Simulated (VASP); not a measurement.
# Cr (Im-3m) in VASP: notebook

Runs on Cr. Level: LDA. Tasks: single point.

Everything below comes from runs of VASP 6.6.1. Logs are shortened: lines on timing, memory, paths and dates and some standing lists are left out, and cuts for length are marked.

## (1) The cell of the first run

Symmetry: Im-3m, No. 229, cubic system. The conventional cell has a = 2.732 Å, b = 2.732 Å, c = 2.732 Å, α = 90.00°, β = 90.00°, γ = 90.00°. Within 3.1 Å of Cr (site symmetry m-3m) lie 14 Cr at 2.37 to 2.73 Å.

## (2) Single point, LDA (10.19 Å³/atom)

The input, INCAR:

```
  ALGO = Normal
  EDIFF = 1E-6
  ENCUT = 500
  GGA_COMPAT = False
  ISIF = 2
  ISMEAR = 0
  LASPH = True
  LCHARG = False
  LREAL = False
  LWAVE = False
  NBANDS = 19
  NELM = 120
  PREC = Accurate
  SIGMA = 0.1
```

The input, KPOINTS:

```
k-points
0
Gamma
  16 16 16
```

The input, POSCAR:

```
Cr
1.0
    2.7315516052      0.0000000000      0.0000000000
    0.0000000000      2.7315516052      0.0000000000
    0.0000000000      0.0000000000      2.7315516052
Cr
2
Direct
    0.0000000000      0.0000000000      0.0000000000
    0.5000000000      0.5000000000      0.5000000000
```

Potentials or basis: VASP PAW LDA potentials, release 64 (Cr_pv).

Launch:

```sh
$ cat potpaw_LDA.64/Cr_pv/POTCAR > POTCAR
$ mpirun -np 1 vasp_std > vasp.out
```

OUTCAR:

```text
EDIFF = 1E-6
   ENCUT = 500
   ISIF = 2
   ISMEAR = 0
   LASPH = True
   LREAL = False
   NELM = 120
   PREC = Accurate

 ion  position               nearest neighbor table
   1  0.000  0.000  0.000-   2 2.37   2 2.37   2 2.37   2 2.37   2 2.37   2 2.37   2 2.37   2 2.37

   2  0.500  0.500  0.500-   1 2.37   1 2.37   1 2.37   1 2.37   1 2.37   1 2.37   1 2.37   1 2.37

  LATTYP: Found a simple cubic cell.
 ALAT       =     2.7315516052

  Lattice vectors:

 A1 = (   2.7315516052,   0.0000000000,   0.0000000000)
 A2 = (   0.0000000000,   2.7315516052,   0.0000000000)
 A3 = (   0.0000000000,   0.0000000000,   2.7315516052)

Analysis of symmetry for initial positions (statically):
=====================================================================
 Subroutine PRICEL returns following result:

  LATTYP: Found a body centered cubic cell.
 ALAT       =     2.7315516052

  Lattice vectors:

 A1 = (   1.3657758026,   1.3657758026,  -1.3657758026)
 A2 = (  -1.3657758026,   1.3657758026,   1.3657758026)
 A3 = (   1.3657758026,  -1.3657758026,   1.3657758026)

   2 primitive cells build up your supercell.

 Routine SETGRP: Setting up the symmetry group for a
 simple cubic supercell.

 Subroutine GETGRP returns: Found 48 space group operations
 (whereof 48 operations were pure point group operations)
 out of a pool of 48 trial point group operations.

The static configuration has the point symmetry O_h .

Analysis of symmetry for dynamics (positions and initial velocities):
=====================================================================
 Subroutine PRICEL returns following result:

  LATTYP: Found a body centered cubic cell.
 ALAT       =     2.7315516052

  Lattice vectors:

 A1 = (   1.3657758026,   1.3657758026,  -1.3657758026)
 A2 = (  -1.3657758026,   1.3657758026,   1.3657758026)
 A3 = (   1.3657758026,  -1.3657758026,   1.3657758026)

   2 primitive cells build up your supercell.

 Routine SETGRP: Setting up the symmetry group for a
 simple cubic supercell.

 Subroutine GETGRP returns: Found 48 space group operations
 (whereof 48 operations were pure point group operations)
 out of a pool of 48 trial point group operations.

The dynamic configuration has the point symmetry O_h .

 Subroutine INISYM returns: Found 48 space group operations
 (whereof 48 operations are pure point group operations),
 and found     2 'primitive' translations

----------------------------------------------------------------------------------------

                                     Primitive cell

  volume of cell :      10.1906

  direct lattice vectors                    reciprocal lattice vectors
     1.365775803  1.365775803 -1.365775803     0.366092296  0.366092296  0.000000000
    -1.365775803  1.365775803  1.365775803    -0.000000000  0.366092296  0.366092296
     1.365775803 -1.365775803  1.365775803     0.366092296  0.000000000  0.366092296

  length of vectors
     2.365593082  2.365593082  2.365593082     0.517732691  0.517732691  0.517732691

  position of ions in fractional coordinates (direct lattice)
     0.000000000  0.000000000  0.000000000

  ion indices of the primitive-cell ions
   primitive index   ion index
                 1           1

----------------------------------------------------------------------------------------

 KPOINTS: k-points

Automatic generation of k-mesh.
 Grid dimensions read from file:
 generate k-points for:   16   16   16

 Generating k-lattice:

  Cartesian coordinates                     Fractional coordinates (reciprocal lattice)
     0.022880769  0.000000000  0.000000000     0.062500000  0.000000000  0.000000000
     0.000000000  0.022880769  0.000000000     0.000000000  0.062500000  0.000000000
     0.000000000  0.000000000  0.022880769     0.000000000  0.000000000  0.062500000

  Length of vectors
     0.022880769  0.022880769  0.022880769

  Shift w.r.t. Gamma in fractional coordinates (k-lattice)
     0.000000000  0.000000000  0.000000000

 Subroutine IBZKPT returns following result:
 ===========================================

 Found    165 irreducible k-points:

 Following reciprocal coordinates:
            Coordinates               Weight
  0.000000  0.000000  0.000000      1.000000
  0.062500  0.000000  0.000000      6.000000
  0.125000  0.000000  0.000000      6.000000
  0.187500  0.000000  0.000000      6.000000
  0.250000  0.000000  0.000000      6.000000
  0.312500  0.000000  0.000000      6.000000
[... 16 lines left out ...]
  0.437500  0.125000  0.000000     24.000000
  0.500000  0.125000  0.000000     12.000000
 [... further k-points ...]
   k-points           NKPTS =    165   k-points in BZ     NKDIM =    165   number of bands    NBANDS=     19
   number of dos      NEDOS =    301   number of ions     NIONS =      2
   total plane-waves  NPLWV =   8000
   dimension x,y,z NGX =    20 NGY =   20 NGZ =   20
   dimension x,y,z NGXF=    40 NGYF=   40 NGZF=   40
   ions per type =               2
   NGX,Y,Z   is equivalent  to a cutoff of  12.17, 12.17, 12.17 a.u.
   NGXF,Y,Z  is equivalent  to a cutoff of  24.34, 24.34, 24.34 a.u.
 SYSTEM =  unknown system
   PREC   = accura    normal or accurate (medium, high low for compatibility)
   ISTART =      0    job   : 0-new  1-cont  2-samecut
   ICHARG =      2    charge: 1-file 2-atom 10-const
   ISPIN  =      1    spin polarized calculation?
   LNONCOLLINEAR =      F non collinear calculations
   LSORBIT =      F    spin-orbit coupling
   LASPH  =      T    aspherical Exc in radial PAW
   ENCUT  =  500.0 eV  36.75 Ry    6.06 a.u.   4.98  4.98  4.98*2*pi/ulx,y,z
   NELM   =    120;   NELMIN=  2; NELMDL= -5     # of ELM steps
   EDIFF  = 0.1E-05   stopping-criterion for ELM
   LREAL  =      F    real-space projection
   EDIFFG = 0.1E-04   stopping-criterion for IOM
   NSW    =      0    number of steps for IOM
   IBRION =     -1    ionic relax: 0-MD 1-quasi-New 2-CG
   NFREE  =      0    steps in history (QN), initial steepest desc. (CG)
   ISIF   =      2    stress and relaxation
   ISYM   =      2    0-nonsym 1-usesym 2-fastsym
   POTIM  = 0.5000    time-step for ionic-motion
   TEBEG  =    0.0;   TEEND  =   0.0 temperature during run
   PSTRESS=    0.0 pullay stress
   NELECT =      24.0000    total number of electrons
   NUPDOWN=      -1.0000    fix difference up-down
   EMIN   =  10.00;   EMAX   =-10.00  energy-range for DOS
   EFERMI =   0.00;   METHOD = LEGACY
   ISMEAR =     0;   SIGMA  =   0.10  broadening in eV -4-tet -1-fermi 0-gaus
   EFERMI_NEDOS =   21; number of points for ismear=-14 and -15
   IALGO  =     38    algorithm
   IMIX   =      4    mixing-type and parameters
     AMIX     =   0.40;   BMIX     =  1.00
     AMIX_MAG =   1.60;   BMIX_MAG =  1.00
  volume/ion in A,a.u.               =      10.19        68.77
  Fermi-wavevector in a.u.,A,eV,Ry     =   1.728764  3.266891 40.662735  2.988627
  Thomas-Fermi vector in A             =   2.803637
   LORBIT       =      0    0 simple, 1 ext, 2 COOP (PROOUT), +10 PAW based schemes
   GGA     = CA    functional components
   LHFCALC =     F    Hartree Fock is set to
   AEXX    =    0.0000 exact exchange contribution
   IVDW    =     0    specifies the selected vdW correction
   LEPSILON=     F    determine dielectric tensor
   LRPA    =     F    only Hartree local field effects (RPA)
 non-spin polarized calculation
 Gauss-broadening in eV      SIGMA  =   0.10
  energy-cutoff  :      500.00
  volume of cell :       20.38
 maximum number of plane-waves:       552
 NGX is ok and might be reduce to    20

 number of electron      23.9999955 magnetization

 Free energy of the ion-electron system (eV)
  ---------------------------------------------------
  ext. energy  EPLUGINS =         0.00000000
  ---------------------------------------------------
  free energy    TOTEN  =       -21.17659049 eV

  energy without entropy =      -21.17000721  energy(sigma->0) =      -21.17329885

 E-fermi :  12.7316     XC(G=0): -14.7512

 val. band max:       12.7285757356   @ k =   0.4375   0.3750   0.0625
 cond. band min:      12.7409943536   @ k =   0.3750   0.0000   0.0000
 fundamental gap:      0.0124186180
 Fermi energy:        12.7315629634

 k-point     1 :       0.0000    0.0000    0.0000
  band No.  band energies     occupation
      1     -30.3761      2.00000
      2     -30.3761      2.00000
      3     -30.3761      2.00000
      4     -29.4401      2.00000
      5     -29.4401      2.00000
      6     -29.4401      2.00000
[... 11 lines left out ...]
     18      18.1415      0.00000
     19      18.1423      0.00000

 k-point     2 :       0.0625    0.0000    0.0000
  band No.  band energies     occupation
      1     -30.3778      2.00000
      2     -30.3667      2.00000
      3     -30.3667      2.00000
      4     -29.4602      2.00000
      5     -29.4485      2.00000
      6     -29.4485      2.00000
[... 11 lines left out ...]
     18      18.1413      0.00000
     19      18.1424      0.00000

 k-point     3 :       0.1250    0.0000    0.0000
  band No.  band energies     occupation
      1     -30.3811      2.00000
      2     -30.3387      2.00000
      3     -30.3387      2.00000
      4     -29.5186      2.00000
      5     -29.4734      2.00000
      6     -29.4734      2.00000
[... 11 lines left out ...]
     18      18.1413      0.00000
     19      18.1424      0.00000

 k-point     4 :       0.1875    0.0000    0.0000
  band No.  band energies     occupation
      1     -30.3827      2.00000
      2     -30.2933      2.00000
      3     -30.2933      2.00000
      4     -29.6091      2.00000
      5     -29.5143      2.00000
      6     -29.5143      2.00000
[... 11 lines left out ...]
     18      18.1410      0.00000
     19      18.1423      0.00000

 k-point     5 :       0.2500    0.0000    0.0000
  band No.  band energies     occupation
      1     -30.3776      2.00000
      2     -30.2325      2.00000
      3     -30.2325      2.00000
      4     -29.7222      2.00000
      5     -29.5697      2.00000
      6     -29.5697      2.00000
[... 11 lines left out ...]
     18      18.1405      0.00000
     19      18.1424      0.00000

 k-point     6 :       0.3125    0.0000    0.0000
  band No.  band energies     occupation
      1     -30.3599      2.00000
      2     -30.1589      2.00000
      3     -30.1589      2.00000
      4     -29.8469      2.00000
      5     -29.6380      2.00000
      6     -29.6380      2.00000
[... 11 lines left out ...]
     18      18.1377      0.00000
     19      18.1424      0.00000

 k-point     7 :       0.3750    0.0000    0.0000
  band No.  band energies     occupation
      1     -30.3246      2.00000
      2     -30.0756      2.00000
      3     -30.0756      2.00000
      4     -29.9724      2.00000
      5     -29.7167      2.00000
      6     -29.7167      2.00000
[... 11 lines left out ...]
     18      17.5587      0.00000
     19      18.1427      0.00000

 k-point     8 :       0.4375    0.0000    0.0000
  band No.  band energies     occupation
      1     -30.2680      2.00000
      2     -30.0888      2.00000
      3     -29.9861      2.00000
      4     -29.9861      2.00000
      5     -29.8031      2.00000
      6     -29.8031      2.00000
[... 256 lines left out ...]
 k-point    20 :       0.2500    0.1250    0.0000
  band No.  band energies     occupation
      1     -30.4877      2.00000
      2     -30.2044      2.00000
      3     -30.1065      2.00000
      4     -29.8903      2.00000
      5     -29.5918      2.00000
      6     -29.4871      2.00000
[... 11 lines left out ...]
     18      18.1409      0.00000
     19      18.1424      0.00000

 k-point    21 :       0.3125    0.1250    0.0000
  band No.  band energies     occupation
      1     -30.4868      2.00000
      2     -30.1358      2.00000
      3     -30.0254      2.00000
      4     -30.0198      2.00000
      5     -29.6543      2.00000
      6     -29.5378      2.00000
[... 11 lines left out ...]
     18      18.1397      0.00000
     19      18.1423      0.00000

 k-point    22 :       0.3750    0.1250    0.0000
  band No.  band energies     occupation
      1     -30.4653      2.00000
      2     -30.1448      2.00000
      3     -30.0583      2.00000
      4     -29.9393      2.00000
      5     -29.7265      2.00000
      6     -29.6029      2.00000
[... 11 lines left out ...]
     18      17.8573      0.00000
     19      18.1441      0.00000

 k-point    23 :       0.4375    0.1250    0.0000
  band No.  band energies     occupation
      1     -30.4202      2.00000
      2     -30.2572      2.00000
      3     -29.9753      2.00000
      4     -29.8507      2.00000
      5     -29.8061      2.00000
      6     -29.6791      2.00000
[... 11 lines left out ...]
     18      16.7199      0.00000
     19      18.1426      0.00000

 k-point    24 :       0.5000    0.1250    0.0000
  band No.  band energies     occupation
      1     -30.3504      2.00000
      2     -30.3504      2.00000
      3     -29.8901      2.00000
      4     -29.8901      2.00000
      5     -29.7629      2.00000
      6     -29.7629      2.00000
[... 11 lines left out ...]
     18      15.8291      0.00000
     19      18.1426      0.00000

 [... further k-points ...]

------------------------ aborting loop because EDIFF is reached ----------------------------------------

  FORCE on cell =-STRESS in cart. coord.  units (eV):
  Direction    XX          YY          ZZ          XY          YZ          ZX
  --------------------------------------------------------------------------------------
  -------------------------------------------------------------------------------------
  Total        2.6966012      2.6966012      2.6966012      0.0000000      0.0000000      0.0000000
  in kB      211.9820450    211.9820450    211.9820450      0.0000000      0.0000000      0.0000000
  external PRESSURE =     211.9820450 kB  Pullay stress =       0.0000000 kB

 VOLUME and BASIS-vectors are now :
 -----------------------------------------------------------------------------
  energy-cutoff  :      500.00
  volume of cell :       20.38
      direct lattice vectors                 reciprocal lattice vectors
     2.731551605  0.000000000  0.000000000     0.366092296  0.000000000  0.000000000
     0.000000000  2.731551605  0.000000000     0.000000000  0.366092296  0.000000000
     0.000000000  0.000000000  2.731551605     0.000000000  0.000000000  0.366092296

 POSITION                                       TOTAL-FORCE (eV/Angst)
 -----------------------------------------------------------------------------------
      0.00000      0.00000      0.00000        -0.000000     -0.000000     -0.000000
      1.36578      1.36578      1.36578         0.000000      0.000000      0.000000
 -----------------------------------------------------------------------------------
    total drift:                               -0.000000      0.000000      0.000000

  FREE ENERGIE OF THE ION-ELECTRON SYSTEM (eV)
  ---------------------------------------------------
  free  energy   TOTEN  =       -21.1765904864 eV

  energy  without entropy=      -21.1700072053  energy(sigma->0) =      -21.17329885
```

Wall time 39 s (1 thread of Intel Xeon 8481C, shared host); peak memory 0.16 GiB.

Results:

- Free energy: -21.1766 eV
- Pressure: 21.2 GPa
- Band gap on the k mesh: zero (bands 12 and 13 overlap by 1.80 eV)

Caveat: the cell stands under pressure; the run has no spin polarisation.

## (3) Single point, LDA (10.52 Å³/atom)

This run uses another cell than the first one, of 10.52 Å³/atom.

The input, INCAR:

```
SYSTEM = Cr
ALGO = Normal
EDIFF = 1E-6
ENCUT = 500
GGA = CA
GGA_COMPAT = .False.
ISIF = 2
ISMEAR = 0
LASPH = .True.
LCHARG = .False.
LREAL = .False.
LWAVE = .False.
NBANDS = 19
NELM = 120
PREC = Accurate
SIGMA = 0.1
```

The input, KPOINTS:

```
k-points
0
Gamma
  16 16 16
  0 0 0
```

The input, POSCAR:

```
Cr
1.0
    2.7603068932      0.0000000000      0.0000000000
    0.0000000000      2.7603068932      0.0000000000
    0.0000000000      0.0000000000      2.7603068932
Cr
2
Direct
    0.0000000000      0.0000000000      0.0000000000
    0.5000000000      0.5000000000      0.5000000000
```

Potentials or basis: VASP PAW LDA potentials, release 64 (Cr_pv).

Launch:

```sh
$ cat potpaw_LDA.64/Cr_pv/POTCAR > POTCAR
$ mpirun -np 1 vasp_std > vasp.out
```

It took 42 s on 1 thread of Intel Xeon (Emerald Rapids), shared host; peak memory 0.16 GiB.

Results (log left out):

* Free energy: -21.2396 eV
* Pressure: 9.7 GPa
* Band gap on the k mesh: zero (bands 12 and 13 overlap by 1.72 eV)

Levels at points of the mesh, in eV from the Fermi level:
```tsv
k point	band 9	band 10	band 11	band 12	band 13	band 14	band 15	band 16
(0.00, 0.00, 0.00)	-4.99	-1.07	-1.07	-1.07	1.20	1.20	2.79	2.79
(0.50, 0.00, 0.00)	-2.20	-2.20	-0.48	-0.48	-0.48	-0.48	0.74	0.74
(0.50, 0.50, 0.00)	-2.84	-2.84	1.24	1.24	1.46	1.46	1.60	1.60
(0.50, 0.50, 0.50)	-2.57	-2.57	-2.57	-2.57	1.67	1.67	1.67	1.67
```

Caveat: the cell stands under pressure; the run has no spin polarisation. Spin polarisation is off, so any magnetic state and its effect on volume and gap are missing.

The gap in the log of VASP goes by the Fermi energy; the results here count the filled bands.